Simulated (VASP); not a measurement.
# Rb (P6_3/mmc) in VASP: single point with PBEsol

Aim: the single point of Rb with PBEsol.

All numbers are computed with VASP 6.6.1; they aren't measurements. Logs are shortened: lines on timing, memory, paths and dates and some standing lists are left out, and cuts for length are marked.

### 1 The cell of the first run

The structure is hexagonal, space group P6_3/mmc (No. 194). The conventional cell has a = 4.982 Å, b = 4.982 Å, c = 8.196 Å, α = 90.00°, β = 90.00°, γ = 120.00°.

This isn't the form of Rb at room conditions, which is bcc.

### 2 Single point, PBEsol

INCAR reads:

```
ALGO = Normal ; EDIFF = 1E-6
ENCUT = 500 ; GGA = PS
GGA_COMPAT = F ; ISIF = 2
ISMEAR = -1 ; LASPH = T
LCHARG = T ; LELF = T
LREAL = F ; LVHAR = T
LWAVE = F ; NBANDS = 16
NELM = 120 ; PREC = Accurate
SIGMA = 0.1
```

KPOINTS reads:

```
k-points
0
Gamma
  9 9 5
```

POSCAR reads:

```
Rb
1.0
    4.9815236302      0.0000000000      0.0000000000
   -2.4907618151      4.3141260133      0.0000000000
    0.0000000000      0.0000000000      8.1955957155
Rb
2
Direct
    0.3333333333      0.6666666667      0.2500000000
    0.6666666667      0.3333333333      0.7500000000
```

Potentials or basis: VASP PAW PBE potentials, release 64 (Rb_sv).

Started as:

```bash
$ cat potpaw_PBE.64/Rb_sv/POTCAR > POTCAR
$ mpirun -np 1 vasp_std > vasp.out
```

OUTCAR:

```text
EDIFF = 1E-6
   ENCUT = 500
   GGA = PS
   ISIF = 2
   ISMEAR = -1
   LASPH = T
   LREAL = F
   NELM = 120
   PREC = Accurate

 ion  position               nearest neighbor table
   1  0.333  0.667  0.250-   2 5.01   2 5.01   2 5.01   2 5.01   2 5.01   2 5.01
   2  0.667  0.333  0.750-   1 5.01   1 5.01   1 5.01   1 5.01   1 5.01   1 5.01

  LATTYP: Found a hexagonal cell.
 ALAT       =     4.9815236302
 C/A-ratio  =     1.6451986027

  Lattice vectors:

 A1 = (   4.9815236302,   0.0000000000,   0.0000000000)
 A2 = (  -2.4907618151,   4.3141260133,   0.0000000000)
 A3 = (   0.0000000000,   0.0000000000,   8.1955957155)

Analysis of symmetry for initial positions (statically):
=====================================================================
 Subroutine PRICEL returns:
 Original cell was already a primitive cell.

 Routine SETGRP: Setting up the symmetry group for a
 hexagonal supercell.

 Subroutine GETGRP returns: Found 24 space group operations
 (whereof 12 operations were pure point group operations)
 out of a pool of 24 trial point group operations.

The static configuration has the point symmetry D_3d.
 The point group associated with its full space group is D_6h.

Analysis of symmetry for dynamics (positions and initial velocities):
=====================================================================
 Subroutine PRICEL returns:
 Original cell was already a primitive cell.

 Routine SETGRP: Setting up the symmetry group for a
 hexagonal supercell.

 Subroutine GETGRP returns: Found 24 space group operations
 (whereof 12 operations were pure point group operations)
 out of a pool of 24 trial point group operations.

The dynamic configuration has the point symmetry D_3d.
 The point group associated with its full space group is D_6h.

 Subroutine INISYM returns: Found 24 space group operations
 (whereof 12 operations are pure point group operations),
 and found     1 'primitive' translations

----------------------------------------------------------------------------------------

                                     Primitive cell

  volume of cell :     176.1309

  direct lattice vectors                    reciprocal lattice vectors
     4.981523630  0.000000000  0.000000000     0.200741796  0.115898330  0.000000000
    -2.490761815  4.314126013  0.000000000     0.000000000  0.231796660  0.000000000
     0.000000000  0.000000000  8.195595715     0.000000000  0.000000000  0.122016756

  length of vectors
     4.981523630  4.981523630  8.195595715     0.231796660  0.231796660  0.122016756

  position of ions in fractional coordinates (direct lattice)
     0.333333333  0.666666667  0.250000000
     0.666666667  0.333333333  0.750000000

  ion indices of the primitive-cell ions
   primitive index   ion index
                 1           1
                 2           2

----------------------------------------------------------------------------------------

 KPOINTS: k-points

Automatic generation of k-mesh.
 Grid dimensions read from file:
 generate k-points for:    9    9    5

 Generating k-lattice:

  Cartesian coordinates                     Fractional coordinates (reciprocal lattice)
     0.022304644  0.012877592  0.000000000     0.111111111 -0.000000000  0.000000000
     0.000000000  0.025755184  0.000000000     0.000000000  0.111111111  0.000000000
     0.000000000  0.000000000  0.024403351     0.000000000  0.000000000  0.200000000

  Length of vectors
     0.025755184  0.025755184  0.024403351

  Shift w.r.t. Gamma in fractional coordinates (k-lattice)
     0.000000000  0.000000000  0.000000000

 Subroutine IBZKPT returns following result:
 ===========================================

 Found     36 irreducible k-points:

 Following reciprocal coordinates:
            Coordinates               Weight
  0.000000  0.000000  0.000000      1.000000
  0.111111 -0.000000  0.000000      6.000000
  0.222222  0.000000  0.000000      6.000000
  0.333333  0.000000  0.000000      6.000000
  0.444444  0.000000  0.000000      6.000000
  0.111111  0.111111  0.000000      6.000000
[... 16 lines left out ...]
  0.333333  0.222222  0.200000     24.000000
  0.333333  0.333333  0.200000      4.000000
 [... further k-points ...]
   k-points           NKPTS =     36   k-points in BZ     NKDIM =     36   number of bands    NBANDS=     16
   number of dos      NEDOS =    301   number of ions     NIONS =      2
   total plane-waves  NPLWV =  77760
   dimension x,y,z NGX =    36 NGY =   36 NGZ =   60
   dimension x,y,z NGXF=    72 NGYF=   72 NGZF=  120
   ions per type =               2
   NGX,Y,Z   is equivalent  to a cutoff of  12.01, 12.01, 12.17 a.u.
   NGXF,Y,Z  is equivalent  to a cutoff of  24.03, 24.03, 24.34 a.u.
 SYSTEM =  unknown system
   PREC   = accura    normal or accurate (medium, high low for compatibility)
   ISTART =      0    job   : 0-new  1-cont  2-samecut
   ICHARG =      2    charge: 1-file 2-atom 10-const
   ISPIN  =      1    spin polarized calculation?
   LNONCOLLINEAR =      F non collinear calculations
   LSORBIT =      F    spin-orbit coupling
   LASPH  =      T    aspherical Exc in radial PAW
   ENCUT  =  500.0 eV  36.75 Ry    6.06 a.u.   9.08  9.08 14.94*2*pi/ulx,y,z
   NELM   =    120;   NELMIN=  2; NELMDL= -5     # of ELM steps
   EDIFF  = 0.1E-05   stopping-criterion for ELM
   LREAL  =      F    real-space projection
   EDIFFG = 0.1E-04   stopping-criterion for IOM
   NSW    =      0    number of steps for IOM
   IBRION =     -1    ionic relax: 0-MD 1-quasi-New 2-CG
   NFREE  =      0    steps in history (QN), initial steepest desc. (CG)
   ISIF   =      2    stress and relaxation
   ISYM   =      2    0-nonsym 1-usesym 2-fastsym
   POTIM  = 0.5000    time-step for ionic-motion
   TEBEG  =    0.0;   TEEND  =   0.0 temperature during run
   PSTRESS=    0.0 pullay stress
   NELECT =      18.0000    total number of electrons
   NUPDOWN=      -1.0000    fix difference up-down
   EMIN   =  10.00;   EMAX   =-10.00  energy-range for DOS
   EFERMI =   0.00;   METHOD = LEGACY
   ISMEAR =    -1;   SIGMA  =   0.10  broadening in eV -4-tet -1-fermi 0-gaus
   EFERMI_NEDOS =   21; number of points for ismear=-14 and -15
   IALGO  =     38    algorithm
   IMIX   =      4    mixing-type and parameters
     AMIX     =   0.40;   BMIX     =  1.00
     AMIX_MAG =   1.60;   BMIX_MAG =  1.00
  volume/ion in A,a.u.               =      88.07       594.29
  Fermi-wavevector in a.u.,A,eV,Ry     =   0.765398  1.446392  7.970750  0.585834
  Thomas-Fermi vector in A             =   1.865510
   LORBIT       =      0    0 simple, 1 ext, 2 COOP (PROOUT), +10 PAW based schemes
   GGA     = PS    functional components
   LHFCALC =     F    Hartree Fock is set to
   AEXX    =    0.0000 exact exchange contribution
   IVDW    =     0    specifies the selected vdW correction
   LEPSILON=     F    determine dielectric tensor
   LRPA    =     F    only Hartree local field effects (RPA)
 non-spin polarized calculation
  energy-cutoff  :      500.00
  volume of cell :      176.13
 maximum number of plane-waves:      4503
   NGX = 19   NGY = 19   NGZ = 29

 number of electron      18.0000000 magnetization

 Free energy of the ion-electron system (eV)
  ---------------------------------------------------
  ext. energy  EPLUGINS =         0.00000000
  ---------------------------------------------------
  free energy    TOTEN  =        -2.08155453 eV

  energy without entropy =       -2.02567143  energy(sigma->0) =       -2.05361298

 E-fermi :   0.0187     XC(G=0):  -5.6019

 val. band max:       -0.0692565047   @ k =   0.1111   0.1111   0.2000
 cond. band min:       0.0307580343   @ k =   0.2222   0.0000   0.2000
 fundamental gap:      0.1000145390
 Fermi energy:         0.0186813516

 k-point     1 :       0.0000    0.0000    0.0000
  band No.  band energies     occupation
      1     -28.8136      2.00000
      2     -28.8093      2.00000
      3     -12.9636      2.00000
      4     -12.8723      2.00000
      5     -12.8723      2.00000
      6     -12.8587      2.00000
[... 8 lines left out ...]
     15       3.9399      0.00000
     16       3.9399      0.00000

 k-point     2 :       0.1111   -0.0000    0.0000
  band No.  band energies     occupation
      1     -28.8131      2.00000
      2     -28.8090      2.00000
      3     -12.9593      2.00000
      4     -12.8820      2.00000
      5     -12.8753      2.00000
      6     -12.8684      2.00000
[... 8 lines left out ...]
     15       3.8224      0.00000
     16       4.0633      0.00000

 k-point     3 :       0.2222    0.0000    0.0000
  band No.  band energies     occupation
      1     -28.8118      2.00000
      2     -28.8084      2.00000
      3     -12.9479      2.00000
      4     -12.9069      2.00000
      5     -12.8933      2.00000
      6     -12.8828      2.00000
[... 8 lines left out ...]
     15       3.8799      0.00000
     16       3.8954      0.00000

 k-point     4 :       0.3333    0.0000    0.0000
  band No.  band energies     occupation
      1     -28.8103      2.00000
      2     -28.8079      2.00000
      3     -12.9354      2.00000
      4     -12.9324      2.00000
      5     -12.9206      2.00000
      6     -12.8910      2.00000
[... 8 lines left out ...]
     15       3.6174      0.00000
     16       4.2471      0.00000
[... 324 lines left out ...]
 k-point    22 :       0.2222    0.2222    0.2000
  band No.  band energies     occupation
      1     -28.8094      2.00000
      2     -28.8079      2.00000
      3     -12.9404      2.00000
      4     -12.9353      2.00000
      5     -12.9090      2.00000
      6     -12.9021      2.00000
[... 8 lines left out ...]
     15       2.6684      0.00000
     16       4.1720      0.00000

 k-point    23 :       0.3333    0.2222    0.2000
  band No.  band energies     occupation
      1     -28.8085      2.00000
      2     -28.8077      2.00000
      3     -12.9466      2.00000
      4     -12.9375      2.00000
      5     -12.9170      2.00000
      6     -12.9017      2.00000
[... 8 lines left out ...]
     15       2.8174      0.00000
     16       3.8512      0.00000

 k-point    24 :       0.3333    0.3333    0.2000
  band No.  band energies     occupation
      1     -28.8079      2.00000
      2     -28.8079      2.00000
      3     -12.9355      2.00000
      4     -12.9325      2.00000
      5     -12.9325      2.00000
      6     -12.9108      2.00000
[... 8 lines left out ...]
     15       2.9899      0.00000
     16       3.9877      0.00000

 [... further k-points ...]

------------------------ aborting loop because EDIFF is reached ----------------------------------------

  FORCE on cell =-STRESS in cart. coord.  units (eV):
  Direction    XX          YY          ZZ          XY          YZ          ZX
  --------------------------------------------------------------------------------------
  -------------------------------------------------------------------------------------
  Total       -0.0484386     -0.0484386     -0.0501603      0.0000000     -0.0000000      0.0000000
  in kB       -0.4406221     -0.4406221     -0.4562839      0.0000000     -0.0000000      0.0000000
  external PRESSURE =      -0.4458427 kB  Pullay stress =       0.0000000 kB

 VOLUME and BASIS-vectors are now :
 -----------------------------------------------------------------------------
  energy-cutoff  :      500.00
  volume of cell :      176.13
      direct lattice vectors                 reciprocal lattice vectors
     4.981523630  0.000000000  0.000000000     0.200741796  0.115898330  0.000000000
    -2.490761815  4.314126013  0.000000000     0.000000000  0.231796660  0.000000000
     0.000000000  0.000000000  8.195595715     0.000000000  0.000000000  0.122016756

 POSITION                                       TOTAL-FORCE (eV/Angst)
 -----------------------------------------------------------------------------------
     -0.00000      2.87608      2.04890        -0.000000      0.000000      0.000000
      2.49076      1.43804      6.14670         0.000000     -0.000000      0.000000
 -----------------------------------------------------------------------------------
    total drift:                               -0.000000      0.000000     -0.000000

  FREE ENERGIE OF THE ION-ELECTRON SYSTEM (eV)
  ---------------------------------------------------
  free  energy   TOTEN  =        -2.0815545345 eV

  energy  without entropy=       -2.0256714303  energy(sigma->0) =       -2.05361298
```

It took 55 s on 1 thread of Intel Xeon 8481C, shared host; peak memory 0.29 GiB.

What came out:

```
Free energy            : -2.0816 eV
Pressure               : 0.0 GPa
Band gap on the k mesh : zero (bands 9 and 10 overlap by 2.02 eV)
```

Caveat: the PAW data sets were made with another functional, which shifts forces and pressure a little.

The gap in the log of VASP goes by the Fermi energy; the results here count the filled bands.